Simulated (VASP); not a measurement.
# InAs (F-43m) in VASP: further runs

Aim: see how the results for InAs move with the level of theory and the settings. Levels: PBEsol, HSE06. Tasks: single point.

Everything below comes from runs of VASP 6.6.1. Logs are shortened: lines on timing, memory, paths and dates and some standing lists are left out, and cuts for length are marked.

## Step 1: The cell of the first run

The structure is cubic, space group F-43m (No. 216). Conventional cell: a = 6.088 Å, b = 6.088 Å, c = 6.088 Å, α = 90.00°, β = 90.00°, γ = 90.00°. Within 3.5 Å of In (site symmetry -43m) lie 4 As at 2.64 Å. As (site symmetry -43m) has 4 In at 2.64 Å within 3.5 Å.

## Step 2: Single point, PBEsol

INCAR

```
PREC = Accurate ; ENCUT = 500
EDIFF = 1E-6 ; ISMEAR = 0
SIGMA = 0.1 ; LREAL = False
LASPH = True ; NELM = 120
ALGO = Normal ; ISIF = 2
LWAVE = False ; LCHARG = True
GGA = PS ; LELF = True
LVHAR = True ; NBANDS = 16
GGA_COMPAT = False
```

KPOINTS

```
Automatic mesh
0
Gamma
  4 4 4
```

POSCAR

```
InAs
1.0
    0.0000000000      3.0438898052      3.0438898052
    3.0438898052      0.0000000000      3.0438898052
    3.0438898052      3.0438898052      0.0000000000
In As
1 1
Direct
    0.0000000000      0.0000000000      0.0000000000
    0.2500000000      0.2500000000      0.2500000000
```

Potentials or basis: VASP PAW PBE potentials, release 64 (In_d, As).

On the command line:

```sh
$ cat potpaw_PBE.64/In_d/POTCAR potpaw_PBE.64/As/POTCAR > POTCAR
$ mpirun -np 1 vasp_std > vasp.out
```

OUTCAR:

```text
PREC = Accurate
   ENCUT = 500
   EDIFF = 1E-6
   ISMEAR = 0
   LREAL = False
   LASPH = True
   NELM = 120
   ISIF = 2
   GGA = PS

 ion  position               nearest neighbor table
   1  0.000  0.000  0.000-   2 2.64   2 2.64   2 2.64   2 2.64
   2  0.250  0.250  0.250-   1 2.64   1 2.64   1 2.64   1 2.64

  LATTYP: Found a face centered cubic cell.
 ALAT       =     6.0877796104

  Lattice vectors:

 A1 = (   0.0000000000,   3.0438898052,   3.0438898052)
 A2 = (   3.0438898052,   0.0000000000,   3.0438898052)
 A3 = (   3.0438898052,   3.0438898052,   0.0000000000)

Analysis of symmetry for initial positions (statically):
=====================================================================
 Subroutine PRICEL returns:
 Original cell was already a primitive cell.

 Routine SETGRP: Setting up the symmetry group for a
 face centered cubic supercell.

 Subroutine GETGRP returns: Found 24 space group operations
 (whereof 24 operations were pure point group operations)
 out of a pool of 48 trial point group operations.

The static configuration has the point symmetry T_d .

Analysis of symmetry for dynamics (positions and initial velocities):
=====================================================================
 Subroutine PRICEL returns:
 Original cell was already a primitive cell.

 Routine SETGRP: Setting up the symmetry group for a
 face centered cubic supercell.

 Subroutine GETGRP returns: Found 24 space group operations
 (whereof 24 operations were pure point group operations)
 out of a pool of 48 trial point group operations.

The dynamic configuration has the point symmetry T_d .

 Subroutine INISYM returns: Found 24 space group operations
 (whereof 24 operations are pure point group operations),
 and found     1 'primitive' translations

----------------------------------------------------------------------------------------

                                     Primitive cell

  volume of cell :      56.4049

  direct lattice vectors                    reciprocal lattice vectors
     0.000000000  3.043889805  3.043889805    -0.164263502  0.164263502  0.164263502
     3.043889805  0.000000000  3.043889805     0.164263502 -0.164263502  0.164263502
     3.043889805  3.043889805  0.000000000     0.164263502  0.164263502 -0.164263502

  length of vectors
     4.304710245  4.304710245  4.304710245     0.284512732  0.284512732  0.284512732

  position of ions in fractional coordinates (direct lattice)
     0.000000000  0.000000000  0.000000000
     0.250000000  0.250000000  0.250000000

  ion indices of the primitive-cell ions
   primitive index   ion index
                 1           1
                 2           2

----------------------------------------------------------------------------------------

 KPOINTS: Automatic mesh

Automatic generation of k-mesh.
 Grid dimensions read from file:
 generate k-points for:    4    4    4

 Generating k-lattice:

  Cartesian coordinates                     Fractional coordinates (reciprocal lattice)
    -0.041065876  0.041065876  0.041065876     0.250000000  0.000000000  0.000000000
     0.041065876 -0.041065876  0.041065876     0.000000000  0.250000000  0.000000000
     0.041065876  0.041065876 -0.041065876     0.000000000  0.000000000  0.250000000

  Length of vectors
     0.071128183  0.071128183  0.071128183

  Shift w.r.t. Gamma in fractional coordinates (k-lattice)
     0.000000000  0.000000000  0.000000000

 Subroutine IBZKPT returns following result:
 ===========================================

 Found      8 irreducible k-points:

 Following reciprocal coordinates:
            Coordinates               Weight
  0.000000  0.000000  0.000000      1.000000
  0.250000  0.000000  0.000000      8.000000
  0.500000  0.000000  0.000000      4.000000
  0.250000  0.250000  0.000000      6.000000
  0.500000  0.250000  0.000000     24.000000
 -0.250000  0.250000  0.000000     12.000000
  0.500000  0.500000  0.000000      3.000000
 -0.250000  0.500000  0.250000      6.000000
   k-points           NKPTS =      8   k-points in BZ     NKDIM =      8   number of bands    NBANDS=     16
   number of dos      NEDOS =    301   number of ions     NIONS =      2
   total plane-waves  NPLWV =  32768
   dimension x,y,z NGX =    32 NGY =   32 NGZ =   32
   dimension x,y,z NGXF=    64 NGYF=   64 NGZF=   64
   ions per type =               1   1
   NGX,Y,Z   is equivalent  to a cutoff of  12.36, 12.36, 12.36 a.u.
   NGXF,Y,Z  is equivalent  to a cutoff of  24.72, 24.72, 24.72 a.u.
 SYSTEM =  unknown system
   PREC   = accura    normal or accurate (medium, high low for compatibility)
   ISTART =      0    job   : 0-new  1-cont  2-samecut
   ICHARG =      2    charge: 1-file 2-atom 10-const
   ISPIN  =      1    spin polarized calculation?
   LNONCOLLINEAR =      F non collinear calculations
   LSORBIT =      F    spin-orbit coupling
   LASPH  =      T    aspherical Exc in radial PAW
   ENCUT  =  500.0 eV  36.75 Ry    6.06 a.u.   7.85  7.85  7.85*2*pi/ulx,y,z
   NELM   =    120;   NELMIN=  2; NELMDL= -5     # of ELM steps
   EDIFF  = 0.1E-05   stopping-criterion for ELM
   LREAL  =      F    real-space projection
   EDIFFG = 0.1E-04   stopping-criterion for IOM
   NSW    =      0    number of steps for IOM
   IBRION =     -1    ionic relax: 0-MD 1-quasi-New 2-CG
   NFREE  =      0    steps in history (QN), initial steepest desc. (CG)
   ISIF   =      2    stress and relaxation
   ISYM   =      2    0-nonsym 1-usesym 2-fastsym
   POTIM  = 0.5000    time-step for ionic-motion
   TEBEG  =    0.0;   TEEND  =   0.0 temperature during run
   PSTRESS=    0.0 pullay stress
   NELECT =      18.0000    total number of electrons
   NUPDOWN=      -1.0000    fix difference up-down
   EMIN   =  10.00;   EMAX   =-10.00  energy-range for DOS
   EFERMI =   0.00;   METHOD = LEGACY
   ISMEAR =     0;   SIGMA  =   0.10  broadening in eV -4-tet -1-fermi 0-gaus
   EFERMI_NEDOS =   21; number of points for ismear=-14 and -15
   IALGO  =     38    algorithm
   IMIX   =      4    mixing-type and parameters
     AMIX     =   0.40;   BMIX     =  1.00
     AMIX_MAG =   1.60;   BMIX_MAG =  1.00
  volume/ion in A,a.u.               =      28.20       190.32
  Fermi-wavevector in a.u.,A,eV,Ry     =   1.118734  2.114100 17.028578  1.251565
  Thomas-Fermi vector in A             =   2.255367
   LORBIT       =      0    0 simple, 1 ext, 2 COOP (PROOUT), +10 PAW based schemes
   GGA     = PS    functional components
   LHFCALC =     F    Hartree Fock is set to
   AEXX    =    0.0000 exact exchange contribution
   IVDW    =     0    specifies the selected vdW correction
   LEPSILON=     F    determine dielectric tensor
   LRPA    =     F    only Hartree local field effects (RPA)
 non-spin polarized calculation
 Gauss-broadening in eV      SIGMA  =   0.10
  energy-cutoff  :      500.00
  volume of cell :       56.40
 maximum number of plane-waves:      1459
   NGX = 15   NGY = 15   NGZ = 15

 number of electron      17.9999992 magnetization

 Free energy of the ion-electron system (eV)
  ---------------------------------------------------
  ext. energy  EPLUGINS =         0.00000000
  ---------------------------------------------------
  free energy    TOTEN  =        -8.35269362 eV

  energy without entropy =       -8.35028327  energy(sigma->0) =       -8.35148844

 E-fermi :   4.2448     XC(G=0):  -9.1783

 val. band max:        4.2143553674   @ k =   0.0000   0.0000   0.0000
 cond. band min:       5.0248968390   @ k =   0.5000   0.0000   0.0000
 fundamental gap:      0.8105414715
 Fermi energy:         4.2448122435

 k-point     1 :       0.0000    0.0000    0.0000
  band No.  band energies     occupation
      1     -10.1180      2.00000
      2     -10.1180      2.00000
      3     -10.1180      2.00000
      4     -10.0002      2.00000
      5     -10.0002      2.00000
      6      -7.5470      2.00000
      7       3.8149      2.00000
      8       4.2144      1.33333
      9       4.2144      1.33333
     10       4.2144      1.33333
     11       8.0300      0.00000
     12       8.0300      0.00000
     13       8.0300      0.00000
     14      11.4504      0.00000
     15      13.8014      0.00000
     16      13.8014      0.00000

 k-point     2 :       0.2500    0.0000    0.0000
  band No.  band energies     occupation
      1     -10.1787      2.00000
      2     -10.1006      2.00000
      3     -10.1006      2.00000
      4      -9.9990      2.00000
      5      -9.9990      2.00000
      6      -6.9597      2.00000
      7       0.4977      2.00000
      8       3.6511      2.00000
      9       3.6511      2.00000
     10       5.3177      0.00000
     11       8.7358      0.00000
     12       8.7358      0.00000
     13       9.2209      0.00000
     14      12.3599      0.00000
     15      12.6588      0.00000
     16      12.6588      0.00000

 k-point     3 :       0.5000    0.0000    0.0000
  band No.  band energies     occupation
      1     -10.2332      2.00000
      2     -10.0883      2.00000
      3     -10.0883      2.00000
      4      -9.9924      2.00000
      5      -9.9924      2.00000
      6      -6.1189      2.00000
      7      -1.5199      2.00000
      8       3.2406      2.00000
      9       3.2406      2.00000
     10       5.0249      0.00000
     11       8.7956      0.00000
     12       8.7956      0.00000
     13      10.8834      0.00000
     14      13.0114      0.00000
     15      14.8120      0.00000
     16      14.8120      0.00000

 k-point     4 :       0.2500    0.2500    0.0000
  band No.  band energies     occupation
      1     -10.2126      2.00000
      2     -10.0803      2.00000
      3     -10.0803      2.00000
      4     -10.0166      2.00000
      5      -9.9893      2.00000
      6      -6.7653      2.00000
      7       0.4832      2.00000
      8       2.8073      2.00000
      9       2.8073      2.00000
     10       6.3778      0.00000
     11       6.8618      0.00000
     12      10.3440      0.00000
     13      10.3440      0.00000
     14      10.7828      0.00000
     15      14.4599      0.00000
     16      14.9545      0.00000

 k-point     5 :       0.5000    0.2500    0.0000
  band No.  band energies     occupation
      1     -10.2550      2.00000
      2     -10.0714      2.00000
      3     -10.0630      2.00000
      4     -10.0148      2.00000
      5      -9.9875      2.00000
      6      -5.8953      2.00000
      7      -1.2270      2.00000
      8       1.5022      2.00000
      9       2.4869      2.00000
     10       6.3791      0.00000
     11       8.3161      0.00000
     12       9.9643      0.00000
     13      10.6591      0.00000
     14      13.1738      0.00000
     15      15.0881      0.00000
     16      15.5065      0.00000

 k-point     6 :      -0.2500    0.2500    0.0000
  band No.  band energies     occupation
      1     -10.2303      2.00000
      2     -10.0825      2.00000
      3     -10.0787      2.00000
      4     -10.0020      2.00000
      5      -9.9978      2.00000
      6      -6.2005      2.00000
      7      -0.7546      2.00000
      8       1.4152      2.00000
      9       3.1858      2.00000
     10       6.6824      0.00000
     11       9.0852      0.00000
     12       9.3963      0.00000
     13       9.5775      0.00000
     14      12.1701      0.00000
     15      13.7572      0.00000
     16      15.5689      0.00000

 k-point     7 :       0.5000    0.5000    0.0000
  band No.  band energies     occupation
      1     -10.2894      2.00000
      2     -10.0412      2.00000
      3     -10.0412      2.00000
      4     -10.0363      2.00000
      5      -9.9785      2.00000
      6      -5.5907      2.00000
      7      -1.6063      2.00000
      8       1.9251      2.00000
      9       1.9251      2.00000
     10       5.6564      0.00000
     11       6.1718      0.00000
     12      13.1635      0.00000
     13      13.2752      0.00000
     14      13.2752      0.00000
     15      15.6368      0.00000
     16      16.1634      0.00000

 k-point     8 :      -0.2500    0.5000    0.2500
  band No.  band energies     occupation
      1     -10.2668      2.00000
      2     -10.0715      2.00000
      3     -10.0477      2.00000
      4     -10.0148      2.00000
      5      -9.9920      2.00000
      6      -5.5421      2.00000
      7      -1.4684      2.00000
      8       1.2971      2.00000
      9       1.3765      2.00000
     10       8.2965      0.00000
     11       8.3967      0.00000
     12       9.0543      0.00000
     13      10.1566      0.00000
     14      13.8116      0.00000
     15      15.7090      0.00000
     16      15.7585      0.00000

------------------------ aborting loop because EDIFF is reached ----------------------------------------

  FORCE on cell =-STRESS in cart. coord.  units (eV):
  Direction    XX          YY          ZZ          XY          YZ          ZX
  --------------------------------------------------------------------------------------
  -------------------------------------------------------------------------------------
  Total        0.2159835      0.2159835      0.2159835     -0.0000000      0.0000000     -0.0000000
  in kB        6.1349964      6.1349964      6.1349964     -0.0000000      0.0000000     -0.0000000
  external PRESSURE =       6.1349964 kB  Pullay stress =       0.0000000 kB

 VOLUME and BASIS-vectors are now :
 -----------------------------------------------------------------------------
  energy-cutoff  :      500.00
  volume of cell :       56.40
      direct lattice vectors                 reciprocal lattice vectors
     0.000000000  3.043889805  3.043889805    -0.164263502  0.164263502  0.164263502
     3.043889805  0.000000000  3.043889805     0.164263502 -0.164263502  0.164263502
     3.043889805  3.043889805  0.000000000     0.164263502  0.164263502 -0.164263502

 POSITION                                       TOTAL-FORCE (eV/Angst)
 -----------------------------------------------------------------------------------
      0.00000      0.00000      0.00000         0.000000      0.000000      0.000000
      1.52194      1.52194      1.52194        -0.000000     -0.000000     -0.000000
 -----------------------------------------------------------------------------------
    total drift:                               -0.000000     -0.000000     -0.000000

  FREE ENERGIE OF THE ION-ELECTRON SYSTEM (eV)
  ---------------------------------------------------
  free  energy   TOTEN  =        -8.3526936184 eV

  energy  without entropy=       -8.3502832696  energy(sigma->0) =       -8.35148844
```

It took 12 s on 1 thread of Intel Xeon 8481C, shared host; peak memory 0.17 GiB.

What came out:

```
Free energy            : -8.3527 eV
Pressure               : 0.6 GPa
Band gap on the k mesh : zero (filled and empty bands touch)
```

Caveat: the k points lie up to 0.45 Å⁻¹ apart; semilocal functionals underestimate gaps, and a narrow one can read as zero; the PAW data sets were made with another functional, which shifts forces and pressure a little; spin-orbit coupling is left out, which moves the levels of the heavy elements.

[end of part 1 of 2]

The gap in the log of VASP goes by the Fermi energy; the results here count the filled bands.